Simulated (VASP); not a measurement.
Write the native input for VASP 6.6.1 that does the following.

- Task: single point
- Functional: PBE
- Potentials or basis: VASP PAW PBE potentials, release 64 (H)
- Cutoff: 400 eV
- k mesh: 1 × 1 × 1
- Occupations: gaussian, width 0.01 eV
- Spin: no spin polarisation
- Dipole correction: no
- Further INCAR settings: ALGO = Normal; EDIFF = 1e-06; NBANDS = 8; NELMDL = -8

The structure of H2 lies in POSCAR:

```
H
1.0
    8.0000000000      0.0000000000      0.0000000000
    0.0000000000      8.0000000000      0.0000000000
    0.0000000000      0.0000000000      8.0000000000
H
2
Direct
    0.5000000000      0.5000000000      0.4175000000
    0.5000000000      0.5000000000      0.5825000000
```

These files were run (other wordings do the same):

INCAR

```
SYSTEM = H
PREC = Accurate ; ENCUT = 400
EDIFF = 1E-6 ; ISMEAR = 0
SIGMA = 0.01 ; LREAL = .False.
LASPH = .True. ; NELM = 120
ALGO = Normal ; ISIF = 2
LWAVE = .False. ; LCHARG = .True.
GGA = PE ; LELF = .True.
LVHAR = .True. ; NBANDS = 8
GGA_COMPAT = .False. ; NELMDL = -8
```

KPOINTS

```
regular mesh
0
Gamma
  1 1 1
  0 0 0
```

Potentials or basis: VASP PAW PBE potentials, release 64 (H).

Command:

```console
$ cat potpaw_PBE.64/H/POTCAR > POTCAR
$ mpirun -np 1 vasp_gam > vasp.out
```

It gave:

* Largest force: 4.512 eV/Å
* Gap between the frontier levels: 6.02 eV

Wall time 15 s on 1 thread of Intel(R) Xeon(R) Platinum 8375C CPU @ 2.90GHz (Ice Lake), with other jobs on the host, peak memory 0.36 GiB.
